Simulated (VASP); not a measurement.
# Ti in VASP: single point with PBE+D3(BJ)

Aim: the single point of Ti with PBE+D3(BJ).

All numbers are computed with VASP 6.6.1; they aren't measurements. Logs are shortened: lines on timing, memory, paths and dates and some standing lists are left out, and cuts for length are marked.

### 1 The cell of the first run

The cell holds a slab with vacuum, 4 atoms: a = 2.894 Å, b = 2.894 Å, c = 30.765 Å, α = 90.00°, β = 90.00°, γ = 120.00°.

### 2 Single point, PBE+D3(BJ)

File INCAR:

```
SYSTEM = Ti
  ALGO = Normal
  DIPOL = 0.5 0.5 0.337
  EDIFF = 1E-6
  ENCUT = 400
  GGA = PE
  GGA_COMPAT = .FALSE.
  IDIPOL = 3
  ISIF = 2
  ISMEAR = 1
  IVDW = 12
  LASPH = .TRUE.
  LCHARG = .FALSE.
  LDIPOL = .TRUE.
  LREAL = .FALSE.
  LWAVE = .FALSE.
  NBANDS = 32
  NELM = 120
  NELMDL = -8
  PREC = Accurate
  SIGMA = 0.1
```

File KPOINTS:

```
k-points
0
G
  15 15 1
  0 0 0
```

File POSCAR:

```
Ti
1.0
    2.8939869520      0.0000000000      0.0000000000
   -1.4469934760      2.5062662187      0.0000000000
    0.0000000000      0.0000000000     30.7653825006
Ti
4
Direct
    0.3333333333      0.6666666667      0.2283481051
    0.6666666667      0.3333333333      0.2983289401
    0.3333333333      0.6666666667      0.3759808009
    0.6666666667      0.3333333333      0.4459641388
```

Potentials or basis: VASP PAW PBE potentials, release 64 (Ti_sv).

Command:

```bash
> cat potpaw_PBE.64/Ti_sv/POTCAR > POTCAR
> mpirun -np 1 vasp_std > vasp.out
```

OUTCAR:

```text
SYSTEM = Ti
   EDIFF = 1E-6
   ENCUT = 400
   GGA = PE
   ISIF = 2
   ISMEAR = 1
   IVDW = 12
   LASPH = .TRUE.
   LREAL = .FALSE.
   NELM = 120
   NELMDL = -8
   PREC = Accurate
 IVDW          = 12

 ion  position               nearest neighbor table
   1  0.333  0.667  0.228-   2 2.73   2 2.73   2 2.73
   2  0.667  0.333  0.298-   1 2.73   1 2.73   1 2.73   3 2.92   3 2.92   3 2.92
   3  0.333  0.667  0.376-   4 2.73   4 2.73   4 2.73   2 2.92   2 2.92   2 2.92
   4  0.667  0.333  0.446-   3 2.73   3 2.73   3 2.73

  LATTYP: Found a hexagonal cell.
 ALAT       =     2.8939869520
 C/A-ratio  =    10.6307951663

  Lattice vectors:

 A1 = (   2.8939869520,   0.0000000000,   0.0000000000)
 A2 = (  -1.4469934760,   2.5062662187,   0.0000000000)
 A3 = (   0.0000000000,   0.0000000000,  30.7653825006)

Analysis of symmetry for initial positions (statically):
=====================================================================
 Subroutine PRICEL returns:
 Original cell was already a primitive cell.

 Routine SETGRP: Setting up the symmetry group for a
 hexagonal supercell.

 Subroutine GETGRP returns: Found 12 space group operations
 (whereof  6 operations were pure point group operations)
 out of a pool of 24 trial point group operations.

The static configuration has the point symmetry C_3v.
 The point group associated with its full space group is D_3d.

Analysis of symmetry for dynamics (positions and initial velocities):
=====================================================================
 Subroutine PRICEL returns:
 Original cell was already a primitive cell.

 Routine SETGRP: Setting up the symmetry group for a
 hexagonal supercell.

 Subroutine GETGRP returns: Found 12 space group operations
 (whereof  6 operations were pure point group operations)
 out of a pool of 24 trial point group operations.

The dynamic configuration has the point symmetry C_3v.
 The point group associated with its full space group is D_3d.

 Subroutine INISYM returns: Found 12 space group operations
 (whereof  6 operations are pure point group operations),
 and found     1 'primitive' translations

----------------------------------------------------------------------------------------

                                     Primitive cell

  volume of cell :     223.1444

  direct lattice vectors                    reciprocal lattice vectors
     2.893986952  0.000000000  0.000000000     0.345544060  0.199499956  0.000000000
    -1.446993476  2.506266219  0.000000000     0.000000000  0.398999912  0.000000000
     0.000000000  0.000000000 30.765382501     0.000000000  0.000000000  0.032504065

  length of vectors
     2.893986952  2.893986952 30.765382501     0.398999912  0.398999912  0.032504065

  position of ions in fractional coordinates (direct lattice)
     0.333333333  0.666666667  0.228348105
     0.666666667  0.333333333  0.298328940
     0.333333333  0.666666667  0.375980801
     0.666666667  0.333333333  0.445964139

  ion indices of the primitive-cell ions
   primitive index   ion index
                 1           1
                 2           2
                 3           3
                 4           4

----------------------------------------------------------------------------------------

 KPOINTS: k-points

Automatic generation of k-mesh.
 Grid dimensions read from file:
 generate k-points for:   15   15    1

 Generating k-lattice:

  Cartesian coordinates                     Fractional coordinates (reciprocal lattice)
     0.023036271  0.013299997  0.000000000     0.066666667  0.000000000  0.000000000
     0.000000000  0.026599994  0.000000000     0.000000000  0.066666667  0.000000000
     0.000000000  0.000000000  0.032504065     0.000000000  0.000000000  1.000000000

  Length of vectors
     0.026599994  0.026599994  0.032504065

  Shift w.r.t. Gamma in fractional coordinates (k-lattice)
     0.000000000  0.000000000  0.000000000

 Subroutine IBZKPT returns following result:
 ===========================================

 Found     27 irreducible k-points:

 Following reciprocal coordinates:
            Coordinates               Weight
  0.000000  0.000000  0.000000      1.000000
  0.066667 -0.000000  0.000000      6.000000
  0.133333  0.000000  0.000000      6.000000
  0.200000  0.000000  0.000000      6.000000
  0.266667  0.000000  0.000000      6.000000
  0.333333  0.000000  0.000000      6.000000
[... 16 lines left out ...]
  0.333333  0.200000  0.000000     12.000000
  0.400000  0.200000  0.000000      6.000000
 [... further k-points ...]
   k-points           NKPTS =     27   k-points in BZ     NKDIM =     27   number of bands    NBANDS=     32
   number of dos      NEDOS =    301   number of ions     NIONS =      4
   total plane-waves  NPLWV =  84000
   dimension x,y,z NGX =    20 NGY =   20 NGZ =  210
   dimension x,y,z NGXF=    40 NGYF=   40 NGZF=  420
   ions per type =               4
   NGX,Y,Z   is equivalent  to a cutoff of  11.49, 11.49, 11.35 a.u.
   NGXF,Y,Z  is equivalent  to a cutoff of  22.98, 22.98, 22.70 a.u.
 SYSTEM =  Ti
   PREC   = accura    normal or accurate (medium, high low for compatibility)
   ISTART =      0    job   : 0-new  1-cont  2-samecut
   ICHARG =      2    charge: 1-file 2-atom 10-const
   ISPIN  =      1    spin polarized calculation?
   LNONCOLLINEAR =      F non collinear calculations
   LSORBIT =      F    spin-orbit coupling
   LASPH  =      T    aspherical Exc in radial PAW
   ENCUT  =  400.0 eV  29.40 Ry    5.42 a.u.   4.72  4.72 50.17*2*pi/ulx,y,z
   NELM   =    120;   NELMIN=  2; NELMDL= -8     # of ELM steps
   EDIFF  = 0.1E-05   stopping-criterion for ELM
   LREAL  =      F    real-space projection
   EDIFFG = 0.1E-04   stopping-criterion for IOM
   NSW    =      0    number of steps for IOM
   IBRION =     -1    ionic relax: 0-MD 1-quasi-New 2-CG
   NFREE  =      0    steps in history (QN), initial steepest desc. (CG)
   ISIF   =      2    stress and relaxation
   ISYM   =      2    0-nonsym 1-usesym 2-fastsym
   POTIM  = 0.5000    time-step for ionic-motion
   TEBEG  =    0.0;   TEEND  =   0.0 temperature during run
   PSTRESS=    0.0 pullay stress
   NELECT =      48.0000    total number of electrons
   NUPDOWN=      -1.0000    fix difference up-down
   EMIN   =  10.00;   EMAX   =-10.00  energy-range for DOS
   EFERMI =   0.00;   METHOD = LEGACY
   ISMEAR =     1;   SIGMA  =   0.10  broadening in eV -4-tet -1-fermi 0-gaus
   EFERMI_NEDOS =   21; number of points for ismear=-14 and -15
   IALGO  =     38    algorithm
   IMIX   =      4    mixing-type and parameters
     AMIX     =   0.40;   BMIX     =  1.00
     AMIX_MAG =   1.60;   BMIX_MAG =  1.00
  volume/ion in A,a.u.               =      55.79       376.46
  Fermi-wavevector in a.u.,A,eV,Ry     =   0.980904  1.853640 13.091156  0.962173
  Thomas-Fermi vector in A             =   2.111870
   LORBIT       =      0    0 simple, 1 ext, 2 COOP (PROOUT), +10 PAW based schemes
   GGA     = PE    functional components
   LHFCALC =     F    Hartree Fock is set to
   AEXX    =    0.0000 exact exchange contribution
   IVDW    =    12    specifies the selected vdW correction
   LEPSILON=     F    determine dielectric tensor
   LRPA    =     F    only Hartree local field effects (RPA)
 non-spin polarized calculation
 Methfessel and Paxton  Order N= 1 SIGMA  =   0.10
  energy-cutoff  :      400.00
  volume of cell :      223.14
 maximum number of plane-waves:      4097
 NGX is ok and might be reduce to    20

 dipolmoment           0.000000      0.000000     -0.000088 electrons x Angstroem

 number of electron      48.0000012 magnetization

 dipolmoment           0.000000      0.000000      0.000651 electrons x Angstroem

 Free energy of the ion-electron system (eV)
  ---------------------------------------------------
  ext. energy  EPLUGINS =         0.00000000
  ---------------------------------------------------
  free energy    TOTEN  =       -29.46671528 eV

  energy without entropy =      -29.46654327  energy(sigma->0) =      -29.46665794

 E-fermi :  -0.4369     XC(G=0):  -4.1685

 val. band max:       -0.4449973476   @ k =   0.1333   0.0000   0.0000
 cond. band min:      -0.4358850102   @ k =   0.4000   0.2000   0.0000
 fundamental gap:      0.0091123374
 Fermi energy:        -0.4368559603

 k-point     1 :       0.0000    0.0000    0.0000
  band No.  band energies     occupation
      1     -57.2954      2.00000
      2     -57.2794      2.00000
      3     -57.0754      2.00000
      4     -57.0193      2.00000
      5     -33.8534      2.00000
      6     -33.7566      2.00000
[... 24 lines left out ...]
     31       0.6465     -0.00000
     32       0.6465     -0.00000

 k-point     2 :       0.0667   -0.0000    0.0000
  band No.  band energies     occupation
      1     -57.2910      2.00000
      2     -57.2750      2.00000
      3     -57.0719      2.00000
      4     -57.0167      2.00000
      5     -33.8447      2.00000
      6     -33.7524      2.00000
[... 24 lines left out ...]
     31       0.6707     -0.00000
     32       0.7087     -0.00000

 k-point     3 :       0.1333    0.0000    0.0000
  band No.  band energies     occupation
      1     -57.2785      2.00000
      2     -57.2625      2.00000
      3     -57.0618      2.00000
      4     -57.0096      2.00000
      5     -33.8199      2.00000
      6     -33.7411      2.00000
[... 24 lines left out ...]
     31       0.6579     -0.00000
     32       0.8224     -0.00000

 k-point     4 :       0.2000    0.0000    0.0000
  band No.  band energies     occupation
      1     -57.2601      2.00000
      2     -57.2442      2.00000
      3     -57.0468      2.00000
      4     -56.9992      2.00000
      5     -33.7839      2.00000
      6     -33.7277      2.00000
[... 654 lines left out ...]
     31       1.6636      0.00000
     32       1.9221      0.00000

 k-point    23 :       0.3333    0.2000    0.0000
  band No.  band energies     occupation
      1     -57.1881      2.00000
      2     -57.1720      2.00000
      3     -56.9832      2.00000
      4     -56.9654      2.00000
      5     -33.7424      2.00000
      6     -33.7192      2.00000
[... 24 lines left out ...]
     31       1.7502      0.00000
     32       2.2047      0.00000

 k-point    24 :       0.4000    0.2000    0.0000
  band No.  band energies     occupation
      1     -57.1843      2.00000
      2     -57.1682      2.00000
      3     -56.9789      2.00000
      4     -56.9646      2.00000
      5     -33.7486      2.00000
      6     -33.7233      2.00000
[... 24 lines left out ...]
     31       1.8006      0.00000
     32       2.4028      0.00000

 [... further k-points ...]

------------------------ aborting loop because EDIFF is reached ----------------------------------------

 vacuum level on the upper side and lower side of the slab       (xc-potential included)         0.001        -0.015

 Edisp (eV)   -1.87736

 E8    (eV) :    -0.9236

  FORCE on cell =-STRESS in cart. coord.  units (eV):
  Direction    XX          YY          ZZ          XY          YZ          ZX
  --------------------------------------------------------------------------------------
  -------------------------------------------------------------------------------------
  Total      -0.96154    -0.96154    -0.46415    -0.00000     0.00000     0.00000
  in kB      -6.90385    -6.90385    -3.33257    -0.00000     0.00000     0.00000
  external pressure =       -5.71 kB  Pullay stress =        0.00 kB

 VOLUME and BASIS-vectors are now :
 -----------------------------------------------------------------------------
  energy-cutoff  :      400.00
  volume of cell :      223.14
      direct lattice vectors                 reciprocal lattice vectors
     2.893986952  0.000000000  0.000000000     0.345544060  0.199499956  0.000000000
    -1.446993476  2.506266219  0.000000000     0.000000000  0.398999912  0.000000000
     0.000000000  0.000000000 30.765382501     0.000000000  0.000000000  0.032504065

 POSITION                                       TOTAL-FORCE (eV/Angst)
 -----------------------------------------------------------------------------------
     -0.00000      1.67084      7.02522        -0.000000      0.000000     -0.001408
      1.44699      0.83542      9.17820         0.000000      0.000000      0.013153
     -0.00000      1.67084     11.56719        -0.000000      0.000000     -0.013153
      1.44699      0.83542     13.72026         0.000000      0.000000      0.001408
 -----------------------------------------------------------------------------------
    total drift:                                0.000000     -0.000000      0.232405

  FREE ENERGIE OF THE ION-ELECTRON SYSTEM (eV)
  ---------------------------------------------------
  free  energy   TOTEN  =       -31.3440777673 eV

  energy  without entropy=      -31.3439057527  energy(sigma->0) =      -31.34402043

 vacuum level on the upper side and lower side of the slab         4.079         4.064
```

It took 5.7 min on 1 thread of Intel Xeon 8481C, shared host; peak memory 0.33 GiB.

Results:

* Free energy: -31.3441 eV
* Largest force: 0.013 eV/Å
* Band gap on the k mesh: zero (bands 24 and 25 overlap by 1.15 eV)
* Dispersion energy per atom: -0.469 eV

Forces on the atoms (eV/Å):
```
Ti   0.000  0.000 -0.001
Ti   0.000  0.000  0.013
Ti   0.000  0.000 -0.013
Ti   0.000  0.000  0.001
```

Levels at points of the mesh, in eV from the Fermi level:
```
           k point  band 21  band 22  band 23  band 24  band 25  band 26  band 27  band 28
(0.00, 0.00, 0.00)    -0.34    -0.05     0.49     0.64     0.64     0.71     0.71     0.80
```
